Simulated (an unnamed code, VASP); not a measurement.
CsSi3Ru: VASP beside the unnamed code

Contents of INCAR:

```
ALGO = Normal ; EDIFF = 1E-7
EDIFFG = -0.01 ; ENCUT = 500
GGA = PE ; GGA_COMPAT = F
IBRION = 2 ; ISIF = 3
ISMEAR = 0 ; LASPH = T
LCHARG = F ; LREAL = F
LWAVE = F ; NELM = 120
NELMIN = 4 ; NSW = 100
PREC = Accurate ; SIGMA = 0.1
```

The input KPOINTS:

```
k-points
0
Gamma
  12 12 12
```

File POSCAR:

```
CsSi3Ru
1.0
    3.1948071591      1.8445227733      3.0501485811
   -3.1948071591      1.8445227733      3.0501485811
    0.0000000000     -3.6890455466      3.0501485811
Cs Si Ru
1 3 1
Direct
    0.9745596668      0.9745596668      0.9745596668
    0.4557545769      0.4557545769      0.0617343891
    0.0617343891      0.4557545769      0.4557545769
    0.4557545769      0.0617343891      0.4557545769
    0.5538901727      0.5538901727      0.5538901727
```

Input for the unnamed code:

```yaml
crystal:
  lattice:
    - [3.1948071591, 1.8445227733, 3.0501485811]
    - [-3.1948071591, 1.8445227733, 3.0501485811]
    - [0.0, -3.6890455466, 3.0501485811]
  atoms:
    - { symbol: Cs, position: [0.9745596668, 0.9745596668, 0.9745596668] }
    - { symbol: Si, position: [0.4557545769, 0.4557545769, 0.0617343891] }
    - { symbol: Si, position: [0.0617343891, 0.4557545769, 0.4557545769] }
    - { symbol: Si, position: [0.4557545769, 0.0617343891, 0.4557545769] }
    - { symbol: Ru, position: [0.5538901727, 0.5538901727, 0.5538901727] }
basis:
  ecutwfc: 420
kpoints:
  mp_grid: { grid: [12, 12, 12] }
hamiltonian:
  xc: pbe
scf:
  occupations: { method: gaussian, width: 0.1 }
output:
  forces: true
  stress: true
  eigenvalues: true
  write_density: true
  write_potential: true
  elf: true
  volumetric_format: npy
relax:
  adjacent_minimum: "off"
  f_tol: 0.01
  max_steps: 80
  cell: { stress_tol: 0.05 }
```

Change from the starting cell: the structure that the rattled cubic perovskite type (Pm-3m, No. 221) fell into.

Alike in both runs: task relaxation of cell and atoms; functional PBE; k mesh 12 × 12 × 12; occupations gaussian, width 0.1 eV; no spin polarisation.

```csv
,VASP,unnamed code
version,VASP 6.6.1,unnamed code
potentials or method,"VASP PAW PBE potentials, release 64 (Cs_sv, Si, Ru_pv)","scalar-relativistic, plane waves, PAW"
plane-wave cutoff (eV),500,420
valence electrons in the cell,35,37
```

VASP gave:

* gap on the k mesh at the Fermi level, each at its own relaxed structure (eV): none
* relaxed volume (Å³/atom): 21.61
* relaxed length of the cell vector where the two differ most in proportion (Å): 4.790

Question: Which values does the unnamed code return?

Answer: gap on the k mesh at the Fermi level, each at its own relaxed structure (eV): none; relaxed volume (Å³/atom): 21.58; relaxed length of the cell vector where the two differ most in proportion (Å): 4.788.

A gap of «none» marks a metal or a gap that the smearing closes. VASP's potentials hold 35 valence electrons a cell and the unnamed code's 37, so a difference there can come from the potentials and not from the codes.

Neither program's run includes spin-orbit coupling.

Run times:

- unnamed code: 249 s of wall time on 1 thread of an Arm Neoverse V1, started by `dft run input.yaml --threads 1 --pin off --max-ram 2560MiB --backend cpu --events-out ev --progress --plain --runs-dir out`.

Each run was timed once on a host shared with other jobs, which can slow it. The unnamed code's time covers its whole relaxation, of 4 steps. The unnamed code was a development build.
